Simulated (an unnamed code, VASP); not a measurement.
## One calculation of AlNi, two programs

File INCAR:

```
ALGO = Normal ; EDIFF = 1E-6
ENCUT = 600 ; GGA = PS
GGA_COMPAT = F ; ISIF = 2
ISMEAR = 0 ; LASPH = T
LCHARG = T ; LELF = T
LREAL = F ; LVHAR = T
LWAVE = F ; NBANDS = 21
NELM = 120 ; PREC = Accurate
SIGMA = 0.15
```

The input KPOINTS:

```
k-points
0
Gamma
  18 18 18
```

POSCAR

```
AlNi
1.0
   -2.8621655520      0.0000000000     -2.8621655520
    0.0000000000     -2.8621655520     -2.8621655520
   -2.8621655520     -2.8621655520      0.0000000000
Al Ni
2 2
Direct
    0.5000000000      0.5000000000      0.4351485696
    0.0000000000      0.0000000000      0.0648514304
    0.2500000000      0.2500000000      0.2500000000
    0.7500000000      0.7500000000      0.7500000000
```

Input for the unnamed code:

```yaml
crystal:
  lattice:
    - [-2.862165552, 0.0, -2.862165552]
    - [0.0, -2.862165552, -2.862165552]
    - [-2.862165552, -2.862165552, 0.0]
  atoms:
    - { symbol: Al, position: [0.5, 0.5, 0.4351485696] }
    - { symbol: Al, position: [0.0, 0.0, 0.0648514304] }
    - { symbol: Ni, position: [0.25, 0.25, 0.25] }
    - { symbol: Ni, position: [0.75, 0.75, 0.75] }
basis:
  ecutwfc: 420
kpoints:
  mp_grid: { grid: [18, 18, 18] }
hamiltonian:
  xc: pbesol
scf:
  occupations: { method: gaussian, width: 0.15 }
output:
  forces: true
  stress: true
  eigenvalues: true
```

Change from the starting cell: mode 10 (343.1 1/cm) frozen in, largest displacement +0.263 Å.

Alike in both runs: task single point; functional PBEsol; k mesh 18 × 18 × 18; occupations gaussian, width 0.15 eV; no spin polarisation.

|  | VASP | unnamed code |
| --- | --- | --- |
| version | VASP 6.6.1 | unnamed code |
| potentials or method | VASP PAW PBE potentials, release 64 (Al, Ni) | scalar-relativistic, plane waves, PAW |
| plane-wave cutoff (eV) | 600 | 420 |
| valence electrons in the cell | 26 | 42 |

The unnamed code gave:

```
gap on the k mesh at the Fermi level (eV)                     : none
pressure (GPa)                                                : 7.7
traceless stress, the component that is largest in VASP (GPa) : 3.24
rms of the force components (eV/Å)                            : 1.392
```

Task: Which values does VASP return?

Result: gap on the k mesh at the Fermi level (eV): none; pressure (GPa): 7.9; traceless stress, the component that is largest in VASP (GPa): 3.20; rms of the force components (eV/Å): 1.398.

VASP's potentials were made for PBE, not for PBEsol. Atom by atom the forces differ by 0.006 eV/Å (rms over components). A gap of «none» marks a metal or a gap that the smearing closes. VASP's potentials hold 26 valence electrons a cell and the unnamed code's 42, so a difference there can come from the potentials and not from the codes.

Run times:

|  | unnamed code | VASP |
| --- | --- | --- |
| wall time | 21 s | not given |
| run on | 2 threads | 1 core |
| processor | Arm Neoverse V2 | virtual AMD Turin |
| launch command | `dft run input.yaml --threads 2 --pin off --max-ram 5120MiB --backend cpu --events-out ev --progress --plain --runs-dir out` | `mpirun -np 1 vasp_std > vasp.out` |

Each time is that of a single run on a shared host, so it is rough. A run may also have computed things that aren't shown. The unnamed code was a development build. These times show the scale of the cost.
